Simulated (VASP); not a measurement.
# Na3H (Fm-3m) in VASP: single point with PBE

Aim: the single point of Na3H with PBE.

Program: VASP 6.6.1. These are calculated values, not measurements. Logs are shortened: lines on timing, memory, paths and dates and some standing lists are left out, and cuts for length are marked.

### 1 The cell of the first run

It takes space group Fm-3m (No. 225, cubic). Conventional cell: a = 7.537 Å, b = 7.537 Å, c = 7.537 Å, α = 90.00°, β = 90.00°, γ = 90.00°. Na (site symmetry m-3m) has 8 Na at 3.26 Å and 6 H at 3.77 Å within 4.3 Å. Na (site symmetry -43m) has 10 Na at 3.26 to 3.77 Å and 4 H at 3.26 Å within 4.3 Å. H (site symmetry m-3m) has 14 Na at 3.26 to 3.77 Å within 4.3 Å.

### 2 Single point, PBE

INCAR

```
SYSTEM = Na3H
PREC = Accurate
ENCUT = 500
EDIFF = 1E-6
ISMEAR = 0
SIGMA = 0.1
LREAL = .False.
LASPH = .True.
NELM = 120
ALGO = Normal
ISIF = 2
LWAVE = .False.
LCHARG = .False.
GGA = PE
NBANDS = 19
GGA_COMPAT = .False.
```

KPOINTS

```
Automatic mesh
0
Gamma
  12 12 12
  0 0 0
```

POSCAR

```
Na3H
1.0
    0.0000000000      3.7685928039      3.7685928039
    3.7685928039      0.0000000000      3.7685928039
    3.7685928039      3.7685928039      0.0000000000
Na H
3 1
Direct
    0.5000000000      0.5000000000      0.5000000000
    0.2500000000      0.2500000000      0.2500000000
    0.7500000000      0.7500000000      0.7500000000
    0.0000000000      0.0000000000      0.0000000000
```

Potentials or basis: VASP PAW PBE potentials, release 64 (Na_pv, H).

Run with:

```bash
$ cat potpaw_PBE.64/Na_pv/POTCAR potpaw_PBE.64/H/POTCAR > POTCAR
$ mpirun -np 1 vasp_std > vasp.out
```

OUTCAR:

```text
SYSTEM = Na3H
   PREC = Accurate
   ENCUT = 500
   EDIFF = 1E-6
   ISMEAR = 0
   LREAL = .False.
   LASPH = .True.
   NELM = 120
   ISIF = 2
   GGA = PE

 ion  position               nearest neighbor table
   1  0.500  0.500  0.500-
   2  0.250  0.250  0.250-
   3  0.750  0.750  0.750-
   4  0.000  0.000  0.000-

  LATTYP: Found a face centered cubic cell.
 ALAT       =     7.5371856078

  Lattice vectors:

 A1 = (   0.0000000000,   3.7685928039,   3.7685928039)
 A2 = (   3.7685928039,   0.0000000000,   3.7685928039)
 A3 = (   3.7685928039,   3.7685928039,   0.0000000000)

Analysis of symmetry for initial positions (statically):
=====================================================================
 Subroutine PRICEL returns:
 Original cell was already a primitive cell.

 Routine SETGRP: Setting up the symmetry group for a
 face centered cubic supercell.

 Subroutine GETGRP returns: Found 48 space group operations
 (whereof 48 operations were pure point group operations)
 out of a pool of 48 trial point group operations.

The static configuration has the point symmetry O_h .

Analysis of symmetry for dynamics (positions and initial velocities):
=====================================================================
 Subroutine PRICEL returns:
 Original cell was already a primitive cell.

 Routine SETGRP: Setting up the symmetry group for a
 face centered cubic supercell.

 Subroutine GETGRP returns: Found 48 space group operations
 (whereof 48 operations were pure point group operations)
 out of a pool of 48 trial point group operations.

The dynamic configuration has the point symmetry O_h .

 Subroutine INISYM returns: Found 48 space group operations
 (whereof 48 operations are pure point group operations),
 and found     1 'primitive' translations

----------------------------------------------------------------------------------------

                                     Primitive cell

  volume of cell :     107.0453

  direct lattice vectors                    reciprocal lattice vectors
     0.000000000  3.768592804  3.768592804    -0.132675517  0.132675517  0.132675517
     3.768592804  0.000000000  3.768592804     0.132675517 -0.132675517  0.132675517
     3.768592804  3.768592804  0.000000000     0.132675517  0.132675517 -0.132675517

  length of vectors
     5.329595054  5.329595054  5.329595054     0.229800737  0.229800737  0.229800737

  position of ions in fractional coordinates (direct lattice)
     0.500000000  0.500000000  0.500000000
     0.250000000  0.250000000  0.250000000
     0.750000000  0.750000000  0.750000000
     0.000000000  0.000000000  0.000000000

  ion indices of the primitive-cell ions
   primitive index   ion index
                 1           1
                 2           2
                 3           3
                 4           4

----------------------------------------------------------------------------------------

 KPOINTS: Automatic mesh

Automatic generation of k-mesh.
 Grid dimensions read from file:
 generate k-points for:   12   12   12

 Generating k-lattice:

  Cartesian coordinates                     Fractional coordinates (reciprocal lattice)
    -0.011056293  0.011056293  0.011056293     0.083333333  0.000000000  0.000000000
     0.011056293 -0.011056293  0.011056293     0.000000000  0.083333333  0.000000000
     0.011056293  0.011056293 -0.011056293     0.000000000  0.000000000  0.083333333

  Length of vectors
     0.019150061  0.019150061  0.019150061

  Shift w.r.t. Gamma in fractional coordinates (k-lattice)
     0.000000000  0.000000000  0.000000000

 Subroutine IBZKPT returns following result:
 ===========================================

 Found     72 irreducible k-points:

 Following reciprocal coordinates:
            Coordinates               Weight
  0.000000  0.000000  0.000000      1.000000
  0.083333  0.000000  0.000000      8.000000
  0.166667  0.000000  0.000000      8.000000
  0.250000  0.000000  0.000000      8.000000
  0.333333  0.000000  0.000000      8.000000
  0.416667  0.000000  0.000000      8.000000
[... 16 lines left out ...]
  0.500000  0.166667  0.000000     24.000000
 -0.416667  0.166667  0.000000     24.000000
 [... further k-points ...]
   k-points           NKPTS =     72   k-points in BZ     NKDIM =     72   number of bands    NBANDS=     19
   number of dos      NEDOS =    301   number of ions     NIONS =      4
   total plane-waves  NPLWV =  64000
   dimension x,y,z NGX =    40 NGY =   40 NGZ =   40
   dimension x,y,z NGXF=    80 NGYF=   80 NGZF=   80
   ions per type =               3   1
   NGX,Y,Z   is equivalent  to a cutoff of  12.48, 12.48, 12.48 a.u.
   NGXF,Y,Z  is equivalent  to a cutoff of  24.95, 24.95, 24.95 a.u.
 SYSTEM =  Na3H
   PREC   = accura    normal or accurate (medium, high low for compatibility)
   ISTART =      0    job   : 0-new  1-cont  2-samecut
   ICHARG =      2    charge: 1-file 2-atom 10-const
   ISPIN  =      1    spin polarized calculation?
   LNONCOLLINEAR =      F non collinear calculations
   LSORBIT =      F    spin-orbit coupling
   LASPH  =      T    aspherical Exc in radial PAW
   ENCUT  =  500.0 eV  36.75 Ry    6.06 a.u.   9.72  9.72  9.72*2*pi/ulx,y,z
   NELM   =    120;   NELMIN=  2; NELMDL= -5     # of ELM steps
   EDIFF  = 0.1E-05   stopping-criterion for ELM
   LREAL  =      F    real-space projection
   EDIFFG = 0.1E-04   stopping-criterion for IOM
   NSW    =      0    number of steps for IOM
   IBRION =     -1    ionic relax: 0-MD 1-quasi-New 2-CG
   NFREE  =      0    steps in history (QN), initial steepest desc. (CG)
   ISIF   =      2    stress and relaxation
   ISYM   =      2    0-nonsym 1-usesym 2-fastsym
   POTIM  = 0.5000    time-step for ionic-motion
   TEBEG  =    0.0;   TEEND  =   0.0 temperature during run
   PSTRESS=    0.0 pullay stress
   NELECT =      22.0000    total number of electrons
   NUPDOWN=      -1.0000    fix difference up-down
   EMIN   =  10.00;   EMAX   =-10.00  energy-range for DOS
   EFERMI =   0.00;   METHOD = LEGACY
   ISMEAR =     0;   SIGMA  =   0.10  broadening in eV -4-tet -1-fermi 0-gaus
   EFERMI_NEDOS =   21; number of points for ismear=-14 and -15
   IALGO  =     38    algorithm
   IMIX   =      4    mixing-type and parameters
     AMIX     =   0.40;   BMIX     =  1.00
     AMIX_MAG =   1.60;   BMIX_MAG =  1.00
  volume/ion in A,a.u.               =      26.76       180.59
  Fermi-wavevector in a.u.,A,eV,Ry     =   0.966110  1.825683 12.699246  0.933368
  Thomas-Fermi vector in A             =   2.095884
   LORBIT       =      0    0 simple, 1 ext, 2 COOP (PROOUT), +10 PAW based schemes
   GGA     = PE    functional components
   LHFCALC =     F    Hartree Fock is set to
   AEXX    =    0.0000 exact exchange contribution
   IVDW    =     0    specifies the selected vdW correction
   LEPSILON=     F    determine dielectric tensor
   LRPA    =     F    only Hartree local field effects (RPA)
 non-spin polarized calculation
 Gauss-broadening in eV      SIGMA  =   0.10
  energy-cutoff  :      500.00
  volume of cell :      107.05
 maximum number of plane-waves:      2764
   NGX = 19   NGY = 19   NGZ = 19

 number of electron      21.9999989 magnetization

 Free energy of the ion-electron system (eV)
  ---------------------------------------------------
  ext. energy  EPLUGINS =         0.00000000
  ---------------------------------------------------
  free energy    TOTEN  =        -5.88320396 eV

  energy without entropy =       -5.87562986  energy(sigma->0) =       -5.87941691

 E-fermi :   0.4503     XC(G=0):  -6.8095

 val. band max:        0.4485413122   @ k =  -0.3333   0.4167   0.1667
 cond. band min:       0.4778660940   @ k =  -0.2500   0.4167   0.1667
 fundamental gap:      0.0293247818
 Fermi energy:         0.4503224133

 k-point     1 :       0.0000    0.0000    0.0000
  band No.  band energies     occupation
      1     -24.7603      2.00000
      2     -24.7603      2.00000
      3     -24.7603      2.00000
      4     -24.7381      2.00000
      5     -24.7381      2.00000
      6     -24.7381      2.00000
[... 11 lines left out ...]
     18       6.5138      0.00000
     19       6.5138      0.00000

 k-point     2 :       0.0833    0.0000    0.0000
  band No.  band energies     occupation
      1     -24.7612      2.00000
      2     -24.7610      2.00000
      3     -24.7610      2.00000
      4     -24.7375      2.00000
      5     -24.7375      2.00000
      6     -24.7363      2.00000
[... 11 lines left out ...]
     18       6.0666      0.00000
     19       6.0666      0.00000

 k-point     3 :       0.1667    0.0000    0.0000
  band No.  band energies     occupation
      1     -24.7627      2.00000
      2     -24.7627      2.00000
      3     -24.7627      2.00000
      4     -24.7360      2.00000
      5     -24.7360      2.00000
      6     -24.7324      2.00000
[... 11 lines left out ...]
     18       5.5994      0.00000
     19       5.5994      0.00000

 k-point     4 :       0.2500    0.0000    0.0000
  band No.  band energies     occupation
      1     -24.7647      2.00000
      2     -24.7647      2.00000
      3     -24.7635      2.00000
      4     -24.7342      2.00000
      5     -24.7342      2.00000
      6     -24.7288      2.00000
[... 407 lines left out ...]
     18       6.4287      0.00000
     19       8.3012      0.00000

 k-point    23 :       0.5000    0.1667    0.0000
  band No.  band energies     occupation
      1     -24.7708      2.00000
      2     -24.7686      2.00000
      3     -24.7614      2.00000
      4     -24.7338      2.00000
      5     -24.7290      2.00000
      6     -24.7277      2.00000
[... 11 lines left out ...]
     18       6.6059      0.00000
     19       8.3803      0.00000

 k-point    24 :      -0.4167    0.1667    0.0000
  band No.  band energies     occupation
      1     -24.7700      2.00000
      2     -24.7682      2.00000
      3     -24.7627      2.00000
      4     -24.7344      2.00000
      5     -24.7296      2.00000
      6     -24.7270      2.00000
[... 11 lines left out ...]
     18       7.4129      0.00000
     19       7.4667      0.00000

 [... further k-points ...]

------------------------ aborting loop because EDIFF is reached ----------------------------------------

  FORCE on cell =-STRESS in cart. coord.  units (eV):
  Direction    XX          YY          ZZ          XY          YZ          ZX
  --------------------------------------------------------------------------------------
  -------------------------------------------------------------------------------------
  Total       -0.0228125     -0.0228125     -0.0228125      0.0000000      0.0000000     -0.0000000
  in kB       -0.3414407     -0.3414407     -0.3414407      0.0000000      0.0000000     -0.0000000
  external PRESSURE =      -0.3414407 kB  Pullay stress =       0.0000000 kB

 VOLUME and BASIS-vectors are now :
 -----------------------------------------------------------------------------
  energy-cutoff  :      500.00
  volume of cell :      107.05
      direct lattice vectors                 reciprocal lattice vectors
     0.000000000  3.768592804  3.768592804    -0.132675517  0.132675517  0.132675517
     3.768592804  0.000000000  3.768592804     0.132675517 -0.132675517  0.132675517
     3.768592804  3.768592804  0.000000000     0.132675517  0.132675517 -0.132675517

 POSITION                                       TOTAL-FORCE (eV/Angst)
 -----------------------------------------------------------------------------------
      3.76859      3.76859      3.76859         0.000000      0.000000      0.000000
      1.88430      1.88430      1.88430        -0.000000      0.000000      0.000000
      5.65289      5.65289      5.65289        -0.000000     -0.000000     -0.000000
      0.00000      0.00000      0.00000         0.000000      0.000000      0.000000
 -----------------------------------------------------------------------------------
    total drift:                               -0.000000     -0.000000      0.000000

  FREE ENERGIE OF THE ION-ELECTRON SYSTEM (eV)
  ---------------------------------------------------
  free  energy   TOTEN  =        -5.8832039602 eV

  energy  without entropy=       -5.8756298620  energy(sigma->0) =       -5.87941691
```

Run time: 2.3 min. Hardware: 1 thread of Intel Xeon 8481C, shared host; peak memory 0.29 GiB.

Results:

| Property | Result |
| --- | --- |
| Free energy | -5.8832 eV |
| Pressure | 0.0 GPa |
| Band gap on the k mesh | zero (bands 11 and 12 overlap by 0.96 eV) |

Levels at points of the mesh, in eV from the Fermi level:
```tsv
k point	band 9	band 10	band 11	band 12	band 13	band 14
(0.00, 0.00, 0.00)	-25.16	-4.08	0.62	3.92	3.92	3.92
(0.50, 0.00, 0.00)	-25.16	-2.80	-1.47	1.49	3.22	3.22
(0.50, 0.50, 0.00)	-25.16	-2.46	-0.70	0.46	1.58	1.58
```

The gap in the log of VASP goes by the Fermi energy; the results here count the filled bands.